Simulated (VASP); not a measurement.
# PtS2 (P-3m1) in VASP: further runs

The runs below take PtS2 through single point, relaxation of cell and atoms, with PBE0, PBE+D4.

Program: VASP 6.6.1. These are calculated values, not measurements. Logs are shortened: lines on timing, memory, paths and dates and some standing lists are left out, and cuts for length are marked.

### 1 The cell of the first run

It takes space group P-3m1 (No. 164, trigonal). The conventional cell has a = 3.553 Å, b = 3.553 Å, c = 5.123 Å, α = 90.00°, β = 90.00°, γ = 120.00°. Pt (site symmetry -3m) has 6 S at 2.39 Å within 3.2 Å. S (site symmetry 3m) has 3 Pt at 2.39 Å and 3 S at 3.20 Å within 3.2 Å.

### 2 Single point, PBE0

POSCAR

```
PtS2
1.0
    3.5526392528      0.0000000000      0.0000000000
   -1.7763196264      3.0766758434      0.0000000000
    0.0000000000      0.0000000000      5.1227220331
Pt S
1 2
Direct
    0.0000000000      0.0000000000      0.0000000000
    0.6666666667      0.3333333333      0.7607402620
    0.3333333333      0.6666666667      0.2392597380
```

INCAR.step1

```
SYSTEM = PtS2
PREC     = Accurate       ! precision mode
ENCUT    = 400            ! plane-wave cutoff, eV
EDIFF    = 1E-5           ! SCF threshold, eV
ISMEAR   = 0              ! smearing method
SIGMA    = 0.01           ! smearing width, eV
LREAL    = .FALSE.        ! projectors in reciprocal space
LASPH    = .TRUE.         ! aspherical terms in the spheres
NELM     = 120            ! most SCF steps
ALGO     = Normal         ! electronic algorithm
ISIF     = 2              ! what is computed and relaxed
LWAVE    = .TRUE.         ! write WAVECAR
GGA      = PE             ! functional
NBANDS   = 18             ! bands
GGA_COMPAT= .FALSE.
```

INCAR.step2

```
SYSTEM = PtS2
PREC     = Accurate       ! precision mode
ENCUT    = 400            ! plane-wave cutoff, eV
EDIFF    = 1E-6           ! SCF threshold, eV
ISMEAR   = 0              ! smearing method
SIGMA    = 0.01           ! smearing width, eV
LREAL    = .FALSE.        ! projectors in reciprocal space
LASPH    = .TRUE.         ! aspherical terms in the spheres
NELM     = 120            ! most SCF steps
ALGO     = Normal         ! electronic algorithm
ISIF     = 2              ! what is computed and relaxed
LWAVE    = .FALSE.        ! write WAVECAR
LCHARG   = .TRUE.         ! write CHGCAR
GGA      = PE             ! functional
LHFCALC  = .TRUE.         ! exact exchange
AEXX     = 0.25           ! exact-exchange fraction
PRECFOCK = Normal       
LELF     = .TRUE.         ! ELF
LVHAR    = .TRUE.       
ISTART   = 1            
NBANDS   = 18             ! bands
GGA_COMPAT= .FALSE.
```

KPOINTS

```
Automatic mesh
0
G
  6 6 4
  0 0 0
```

Potentials or basis: VASP PAW PBE potentials, release 64 (Pt, S).

Command:

```console
cat potpaw_PBE.64/Pt/POTCAR potpaw_PBE.64/S/POTCAR > POTCAR
cp INCAR.step1 INCAR
mpirun -np 1 vasp_std > vasp.out
cp INCAR.step2 INCAR
mpirun -np 1 vasp_std > vasp.out
```

OUTCAR:

```text
SYSTEM = PtS2
   PREC = Accurate
   ENCUT = 400
   EDIFF = 1E-6
   ISMEAR = 0
   LREAL = .FALSE.
   LASPH = .TRUE.
   NELM = 120
   ISIF = 2
   GGA = PE
   LHFCALC = .TRUE.
   AEXX = 0.25
   PRECFOCK = Normal
   ISTART = 1

 ion  position               nearest neighbor table
   1  0.000  0.000  0.000-   2 2.39   3 2.39   3 2.39   2 2.39   2 2.39   3 2.39
   2  0.667  0.333  0.761-   1 2.39   1 2.39   1 2.39
   3  0.333  0.667  0.239-   1 2.39   1 2.39   1 2.39

  LATTYP: Found a hexagonal cell.
 ALAT       =     3.5526392528
 C/A-ratio  =     1.4419482724

  Lattice vectors:

 A1 = (   3.5526392528,   0.0000000000,   0.0000000000)
 A2 = (  -1.7763196264,   3.0766758434,   0.0000000000)
 A3 = (   0.0000000000,   0.0000000000,   5.1227220331)

Analysis of symmetry for initial positions (statically):
=====================================================================
 Subroutine PRICEL returns:
 Original cell was already a primitive cell.

 Routine SETGRP: Setting up the symmetry group for a
 hexagonal supercell.

 Subroutine GETGRP returns: Found 12 space group operations
 (whereof 12 operations were pure point group operations)
 out of a pool of 24 trial point group operations.

The static configuration has the point symmetry D_3d.

Analysis of symmetry for dynamics (positions and initial velocities):
=====================================================================
 Subroutine PRICEL returns:
 Original cell was already a primitive cell.

 Routine SETGRP: Setting up the symmetry group for a
 hexagonal supercell.

 Subroutine GETGRP returns: Found 12 space group operations
 (whereof 12 operations were pure point group operations)
 out of a pool of 24 trial point group operations.

The dynamic configuration has the point symmetry D_3d.

 Subroutine INISYM returns: Found 12 space group operations
 (whereof 12 operations are pure point group operations),
 and found     1 'primitive' translations

----------------------------------------------------------------------------------------

                                     Primitive cell

  volume of cell :      55.9930

  direct lattice vectors                    reciprocal lattice vectors
     3.552639253  0.000000000  0.000000000     0.281480873  0.162513058  0.000000000
    -1.776319626  3.076675843  0.000000000     0.000000000  0.325026116  0.000000000
     0.000000000  0.000000000  5.122722033     0.000000000  0.000000000  0.195208718

  length of vectors
     3.552639253  3.552639253  5.122722033     0.325026116  0.325026116  0.195208718

  position of ions in fractional coordinates (direct lattice)
     0.000000000  0.000000000  0.000000000
     0.666666667  0.333333333  0.760740262
     0.333333333  0.666666667  0.239259738

  ion indices of the primitive-cell ions
   primitive index   ion index
                 1           1
                 2           2
                 3           3

----------------------------------------------------------------------------------------

 KPOINTS: Automatic mesh

Automatic generation of k-mesh.
 Grid dimensions read from file:
 generate k-points for:    6    6    4

 Generating k-lattice:

  Cartesian coordinates                     Fractional coordinates (reciprocal lattice)
     0.046913479  0.027085510  0.000000000     0.166666667  0.000000000  0.000000000
     0.000000000  0.054171019  0.000000000     0.000000000  0.166666667  0.000000000
     0.000000000  0.000000000  0.048802179     0.000000000  0.000000000  0.250000000

  Length of vectors
     0.054171019  0.054171019  0.048802179

  Shift w.r.t. Gamma in fractional coordinates (k-lattice)
     0.000000000  0.000000000  0.000000000

 Subroutine IBZKPT returns following result:
 ===========================================

 Found     24 irreducible k-points:

 Following reciprocal coordinates:
            Coordinates               Weight
  0.000000  0.000000  0.000000      1.000000
  0.166667  0.000000  0.000000      6.000000
  0.333333  0.000000  0.000000      6.000000
  0.500000  0.000000  0.000000      3.000000
  0.166667  0.166667  0.000000      6.000000
  0.333333  0.166667  0.000000     12.000000
[... 16 lines left out ...]
  0.333333  0.166667  0.500000     12.000000
  0.333333  0.333333  0.500000      2.000000
   k-points           NKPTS =     24   k-points in BZ     NKDIM =    144   number of bands    NBANDS=     18
   number of dos      NEDOS =    301   number of ions     NIONS =      3
   total plane-waves  NPLWV =  20736
   dimension x,y,z NGX =    24 NGY =   24 NGZ =   36
   dimension x,y,z NGXF=    48 NGYF=   48 NGZF=   72
   ions per type =               1   2
   NGX,Y,Z   is equivalent  to a cutoff of  11.23, 11.23, 11.68 a.u.
   NGXF,Y,Z  is equivalent  to a cutoff of  22.46, 22.46, 23.37 a.u.
 SYSTEM =  PtS2
   PREC   = accura    normal or accurate (medium, high low for compatibility)
   ISTART =      1    job   : 0-new  1-cont  2-samecut
   ICHARG =      0    charge: 1-file 2-atom 10-const
   ISPIN  =      1    spin polarized calculation?
   LNONCOLLINEAR =      F non collinear calculations
   LSORBIT =      F    spin-orbit coupling
   LASPH  =      T    aspherical Exc in radial PAW
   ENCUT  =  400.0 eV  29.40 Ry    5.42 a.u.   5.79  5.79  8.35*2*pi/ulx,y,z
   NELM   =    120;   NELMIN=  2; NELMDL=  0     # of ELM steps
   EDIFF  = 0.1E-05   stopping-criterion for ELM
   LREAL  =      F    real-space projection
   EDIFFG = 0.1E-04   stopping-criterion for IOM
   NSW    =      0    number of steps for IOM
   IBRION =     -1    ionic relax: 0-MD 1-quasi-New 2-CG
   NFREE  =      0    steps in history (QN), initial steepest desc. (CG)
   ISIF   =      2    stress and relaxation
   ISYM   =      3    0-nonsym 1-usesym 2-fastsym
   POTIM  = 0.5000    time-step for ionic-motion
   TEBEG  =    0.0;   TEEND  =   0.0 temperature during run
   PSTRESS=    0.0 pullay stress
   NELECT =      22.0000    total number of electrons
   NUPDOWN=      -1.0000    fix difference up-down
   EMIN   =  10.00;   EMAX   =-10.00  energy-range for DOS
   EFERMI =   0.00;   METHOD = LEGACY
   ISMEAR =     0;   SIGMA  =   0.01  broadening in eV -4-tet -1-fermi 0-gaus
   EFERMI_NEDOS =   21; number of points for ismear=-14 and -15
   IALGO  =     38    algorithm
   IMIX   =      1    mixing-type and parameters
     AMIX     =   0.40;   BMIX     =  1.00
     AMIX_MAG =   1.60;   BMIX_MAG =  1.00
  volume/ion in A,a.u.               =      18.66       125.95
  Fermi-wavevector in a.u.,A,eV,Ry     =   1.199052  2.265879 19.561430  1.437725
  Thomas-Fermi vector in A             =   2.334924
   LORBIT       =      0    0 simple, 1 ext, 2 COOP (PROOUT), +10 PAW based schemes
   GGA     = PE    functional components
   LHFCALC =     T    Hartree Fock is set to
   PRECFOCK=normal    Normal, Fast or Accurate (Low or Medium for compatibility)
   ENCUT4O =  -1.0   cutoff for four orbital integrals eV
   NKREDX  =     1    reduce k-point grid by
   NKREDY  =     1    reduce k-point grid by
   NKREDZ  =     1    reduce k-point grid by
   AEXX    =    0.2500 exact exchange contribution
   HFSCREEN=    0.0000 screening length (either q_TF or 0.3 A-1)
   HFSCREENC=   0.0000 screening length for correlation (either q_TF or 0.3 A-1)
   ENCUTFOCK=  -1.0 apply spherical cutoff to Coloumb kernel
   IVDW    =     0    specifies the selected vdW correction
   LEPSILON=     F    determine dielectric tensor
   LRPA    =     F    only Hartree local field effects (RPA)
 non-spin polarized calculation
 Gauss-broadening in eV      SIGMA  =   0.01
  energy-cutoff  :      400.00
  volume of cell :       55.99
 maximum number of plane-waves:      1032
 NGX is ok and might be reduce to    24

 number of electron      21.9999993 magnetization

 Free energy of the ion-electron system (eV)
  ---------------------------------------------------
  ext. energy  EPLUGINS =         0.00000000
  ---------------------------------------------------
  free energy    TOTEN  =       -20.24111582 eV

  energy without entropy =      -20.24111582  energy(sigma->0) =      -20.24111582

 E-fermi :   5.8172     XC(G=0):  -8.3003

 val. band max:        5.6859615650   @ k =   0.0000   0.0000   0.0000
 cond. band min:       7.7608232185   @ k =   0.0000   0.3333   0.2500
 fundamental gap:      2.0748616535
 Fermi energy:         5.8172472110

 k-point     1 :       0.0000    0.0000    0.0000
  band No.  band energies     occupation
      1     -11.1566      2.00000
      2      -8.0687      2.00000
      3      -2.1588      2.00000
      4      -1.6082      2.00000
      5      -1.6082      2.00000
      6       0.9947      2.00000
[... 10 lines left out ...]
     17      15.4936      0.00000
     18      20.0191      0.00000

 k-point     2 :       0.1667    0.0000    0.0000
  band No.  band energies     occupation
      1     -10.7820      2.00000
      2      -8.2350      2.00000
      3      -1.7776      2.00000
      4      -1.3846      2.00000
      5      -1.3578      2.00000
      6       0.5535      2.00000
[... 10 lines left out ...]
     17      16.5246      0.00000
     18      17.4419      0.00000

 k-point     3 :       0.3333    0.0000    0.0000
  band No.  band energies     occupation
      1      -9.8498      2.00000
      2      -8.5736      2.00000
      3      -1.6630      2.00000
      4      -0.9398      2.00000
      5      -0.5847      2.00000
      6      -0.2400      2.00000
[... 10 lines left out ...]
     17      16.2369      0.00000
     18      17.0532      0.00000

 k-point     4 :       0.5000    0.0000    0.0000
  band No.  band energies     occupation
      1      -9.1042      2.00000
      2      -8.8808      2.00000
      3      -2.4619      2.00000
      4      -0.8636      2.00000
      5      -0.3272      2.00000
      6       0.9806      2.00000
[... 375 lines left out ...]
      4      -1.2588      2.00000
      5      -0.4751      2.00000
      6       0.2389      2.00000
[... 10 lines left out ...]
     17      16.4736      0.00000
     18      16.7626      0.00000

 k-point    23 :       0.3333    0.1667    0.5000
  band No.  band energies     occupation
      1      -9.1205      2.00000
      2      -8.8141      2.00000
      3      -2.1649      2.00000
      4      -1.2935      2.00000
      5      -0.3169      2.00000
      6       0.4026      2.00000
[... 10 lines left out ...]
     17      16.4133      0.00000
     18      17.9040      0.00000

 k-point    24 :       0.3333    0.3333    0.5000
  band No.  band energies     occupation
      1      -8.8346      2.00000
      2      -8.8346      2.00000
      3      -1.4105      2.00000
      4      -1.4105      2.00000
      5      -1.1277      2.00000
      6       0.8015      2.00000
[... 10 lines left out ...]
     17      15.3775      0.00000
     18      18.1331      0.00000

------------------------ aborting loop because EDIFF is reached ----------------------------------------

  FORCE on cell =-STRESS in cart. coord.  units (eV):
  Direction    XX          YY          ZZ          XY          YZ          ZX
  --------------------------------------------------------------------------------------
  -------------------------------------------------------------------------------------
  Total       -0.7003850     -0.7003850     -0.1850986      0.0000000      0.0000000      0.0000000
  in kB      -20.0407423    -20.0407423     -5.2963915      0.0000000      0.0000000      0.0000000
  external PRESSURE =     -15.1259587 kB  Pullay stress =       0.0000000 kB

 VOLUME and BASIS-vectors are now :
 -----------------------------------------------------------------------------
  energy-cutoff  :      400.00
  volume of cell :       55.99
      direct lattice vectors                 reciprocal lattice vectors
     3.552639253  0.000000000  0.000000000     0.281480873  0.162513058  0.000000000
    -1.776319626  3.076675843  0.000000000     0.000000000  0.325026116  0.000000000
     0.000000000  0.000000000  5.122722033     0.000000000  0.000000000  0.195208718

 POSITION                                       TOTAL-FORCE (eV/Angst)
 -----------------------------------------------------------------------------------
      0.00000      0.00000      0.00000        -0.000000      0.000000      0.000000
      1.77632      1.02556      3.89706         0.000000      0.000000      0.411199
     -0.00000      2.05112      1.22566         0.000000      0.000000     -0.411199
 -----------------------------------------------------------------------------------
    total drift:                               -0.000000     -0.000000     -0.000000

  FREE ENERGIE OF THE ION-ELECTRON SYSTEM (eV)
  ---------------------------------------------------
  free  energy   TOTEN  =       -20.2411158240 eV

  energy  without entropy=      -20.2411158240  energy(sigma->0) =      -20.24111582
```

Wall time 31 min (1 thread of AMD EPYC 9R45 (Zen 5), shared host); peak memory 0.15 GiB.

What came out:

```
Free energy            : -20.2411 eV
Pressure               : -1.5 GPa
Largest force          : 0.411 eV/Å
Band gap on the k mesh : 2.07 eV (least direct gap 2.82 eV)
```

Forces on the atoms (eV/Å):
```
Pt   0.000  0.000  0.000
S    0.000  0.000  0.411
S    0.000  0.000 -0.411
```

Levels at points of the mesh, in eV from the valence-band top:
```tsv
k point	band 7	band 8	band 9	band 10	band 11	band 12	band 13	band 14	band 15	band 16
(0.00, 0.00, 0.00)	-4.69	-2.73	-1.17	-1.17	0.00	3.42	3.42	6.19	7.10	9.81
(0.50, 0.00, 0.00)	-4.05	-3.86	-3.58	-3.50	-2.98	2.91	4.02	7.08	8.05	9.77
(0.00, 0.00, 0.50)	-4.72	-2.88	-1.60	-1.41	-1.41	4.03	4.03	7.08	8.88	9.45
(0.50, 0.00, 0.50)	-4.06	-3.93	-3.49	-3.07	-1.66	3.07	3.68	6.76	7.03	9.26
```

Caveat: the PAW data sets were made with another functional, which shifts forces and pressure a little; spin-orbit coupling is left out, which moves the levels of the heavy elements.

### 3 Relaxation of cell and atoms, PBE+D4

This run uses another cell than the first one, of 17.28 Å³/atom.

INCAR

```
SYSTEM = PtS2
PREC = Accurate
ENCUT = 500
EDIFF = 1E-7
ISMEAR = -1
SIGMA = 0.02
LREAL = .False.
LASPH = .True.
NELM = 120
ALGO = Normal
ISIF = 3
LWAVE = .False.
LCHARG = .False.
GGA = PE
IVDW = 13
IBRION = 2
NSW = 80
EDIFFG = -0.005
GGA_COMPAT = .False.
NELMIN = 4
```

KPOINTS

```
regular mesh
0
Gamma
  12 12 6
  0 0 0
```

POSCAR

```
PtS2
1.0
    3.5834054633      0.0000000000      0.0000000000
   -1.7917027317      3.1033201632      0.0000000000
    0.0000000000      0.0000000000      4.6603561620
Pt S
1 2
Direct
    0.0000000000      0.0000000000      0.0000000000
    0.6666666667      0.3333333333      0.7412158372
    0.3333333333      0.6666666667      0.2587841628
```

Potentials or basis: VASP PAW PBE potentials, release 64 (Pt, S).

Command:

```console
cat potpaw_PBE.64/Pt/POTCAR potpaw_PBE.64/S/POTCAR > POTCAR
mpirun -np 1 vasp_std > vasp.out
```

It took 8.5 min on 1 thread of Oxide Virtual Turin-like, shared host; peak memory 0.2 GiB.

The run converged. Its results:

- Free energy: -16.7109 eV
- Relaxed volume: 17.35 Å³/atom
- Relaxed cell: a = 3.580 Å, b = 3.580 Å, c = 4.692 Å, α = 90.00°, β = 90.00°, γ = 120.00°
- Space group after relaxing (to 0.1 Å): P-3m1 (No. 164)
- Energy gained by relaxing: 0.1 meV/atom
- Ionic steps: 9
- Pressure after relaxing: 0.0 GPa
- Band gap on the k mesh: 0.15 eV (least direct gap 0.93 eV)
- Dispersion energy per atom: -0.463 eV

Step by step:
| step | energy change (eV) | largest force (eV/Å) | pressure (GPa) | volume (Å³) |
| --- | --- | --- | --- | --- |
| 1 | 0.0000 | 0.0302 | -0.19 | 51.83 |
| 2 | 0.0001 | 0.0215 | 0.42 | 51.67 |
| 3 | -0.0001 | 0.0075 | 0.07 | 51.76 |
| 4 | -0.0001 | 0.0086 | 0.06 | 51.76 |
| 5 | -0.0001 | 0.0088 | 0.06 | 51.79 |
| 6 | -0.0002 | 0.0094 | 0.04 | 51.86 |
| 7 | -0.0003 | 0.0104 | 0.01 | 52.01 |
| 8 | -0.0003 | 0.0017 | -0.04 | 52.08 |
| 9 | -0.0003 | 0.0016 | -0.03 | 52.06 |

Final structure:
```
Pt S
1.0
     3.57956    0.00000    0.00000
    -1.78978    3.09999    0.00000
     0.00000    0.00000    4.69181
Pt S
1 2
Direct
  0.00000 0.00000 0.00000
  0.66667 0.33333 0.74280
  0.33333 0.66667 0.25720
```

Levels at points of the mesh, in eV from the valence-band top:
```tsv
k point	band 7	band 8	band 9	band 10	band 11	band 12	band 13	band 14	band 15
(0.00, 0.00, 0.00)	-4.25	-2.49	-1.60	-1.60	0.00	1.20	1.20	3.66	5.01
(0.50, 0.00, 0.00)	-4.07	-4.02	-3.60	-3.51	-2.96	0.77	2.27	5.23	6.27
(0.00, 0.00, 0.50)	-4.30	-3.27	-2.10	-2.10	-1.54	2.24	2.24	5.27	6.80
(0.50, 0.00, 0.50)	-3.65	-3.62	-3.25	-3.19	-1.58	0.80	1.64	4.88	5.04
```

Caveat: spin-orbit coupling is left out, which moves the levels of the heavy elements. A k mesh can miss the band edges.
